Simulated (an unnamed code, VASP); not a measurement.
# CdSe: VASP beside the unnamed code

```
Cd Se
1.0
    -4.03567    4.03567    4.03567
     4.03567   -4.03567    4.03567
     4.03567    4.03567   -4.03567
Cd Se
4 4
Direct
  0.32531 0.00000 0.00000
  0.67469 0.67469 0.67469
  0.00000 0.32531 0.00000
  0.00000 0.00000 0.32531
  0.00000 0.67469 0.00000
  0.32531 0.32531 0.32531
  0.67469 0.00000 0.00000
  0.00000 0.00000 0.67469
```

Alike in both runs: task relaxation of cell and atoms; functional PBE; k mesh 4 × 4 × 4; occupations gaussian, width 0.1 eV; no spin polarisation.

|  | VASP | unnamed code |
| --- | --- | --- |
| version | VASP 6.6.1 | unnamed code |
| potentials or method | VASP PAW PBE potentials, release 64 (Cd, Se), cutoff 600 eV | scalar-relativistic, plane waves, PAW |
| valence electrons in the cell | 72 | 144 |

|  | VASP | unnamed code | unnamed code less VASP |
| --- | --- | --- | --- |
| gap on the k mesh at the Fermi level, each at its own relaxed structure (eV) | 0.90 | 0.91 | +0.010 |
| relaxed volume (Å³/atom) | 37.91 | 37.80 | -0.113 |
| relaxed cell length with the largest relative difference (Å) | 7.331 | 7.324 | -0.0073 |

VASP's potentials hold 72 valence electrons a cell and the unnamed code's 144, so a difference there can come from the potentials and not from the codes.

Noted on VASP's run: the volume moved by over 15 %.

Cost of the runs:

- unnamed code: 79 s of wall time on 1 thread of an Arm Neoverse V2, started by `dft run input.yaml --threads 1 --pin off --max-ram 2560MiB --backend cpu --events-out ev --progress --plain --runs-dir out`.

Each time is that of a single run on a shared host, so it is rough. The unnamed code's time covers its whole relaxation, of 5 steps. The unnamed code was a development build. These times show the scale of the cost.
